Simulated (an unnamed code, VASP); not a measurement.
One calculation of HgTe, two programs

```
CELL_PARAMETERS angstrom
2.96643 -3.47839 0.00000
2.96643 3.47839 0.00000
0.00000 0.00000 5.87818
ATOMIC_POSITIONS crystal
Hg 0.31757 0.68243 0.75000
Hg 0.68243 0.31757 0.25000
Te 0.76219 0.23781 0.75000
Te 0.23781 0.76219 0.25000
```

Change from the starting cell: mode 4 (29.2 1/cm) frozen in, largest displacement +0.100 Å.

Alike in both runs: task single point; functional PBE; k mesh 10 × 10 × 8; occupations gaussian, width 0.15 eV; no spin polarisation.

```csv
,VASP,unnamed code
version,VASP 6.6.1,unnamed code
potentials or method,"VASP PAW PBE potentials, release 64 (Hg, Te)","scalar-relativistic, plane waves, PAW"
plane-wave cutoff (eV),500,420
valence electrons in the cell,36,72
```

```tsv
	VASP	unnamed code	unnamed code less VASP
gap on the k mesh at the Fermi level (eV)	none	none	-
pressure (GPa)	0.3	0.2	-0.08
traceless stress, the component that is largest in VASP (GPa)	0.50	0.47	-0.028
rms of the force components (eV/Å)	0.025	0.023	-0.0020
```

Atom by atom the forces differ by 0.004 eV/Å (rms over components). A gap of «none» marks a metal or a gap that the smearing closes. VASP's potentials hold 36 valence electrons a cell and the unnamed code's 72, so a difference there can come from the potentials and not from the codes.

Spin-orbit coupling is off throughout.

Run times:

|  | VASP | unnamed code |
| --- | --- | --- |
| wall time | not given | 42 s |
| run on | 1 core | 2 threads |
| processor | virtual AMD Turin | Intel Xeon at 2.5 GHz (Skylake/Cascade Lake) |
| launch command | `mpirun -np 1 vasp_std > vasp.out` | `dft run input.yaml --threads 2 --pin off --max-ram 5120MiB --backend cpu --events-out ev --progress --plain --runs-dir out` |

Each run was timed once on a shared host, so it is rough. A run may also have computed things that aren't shown. The unnamed code was a development build.
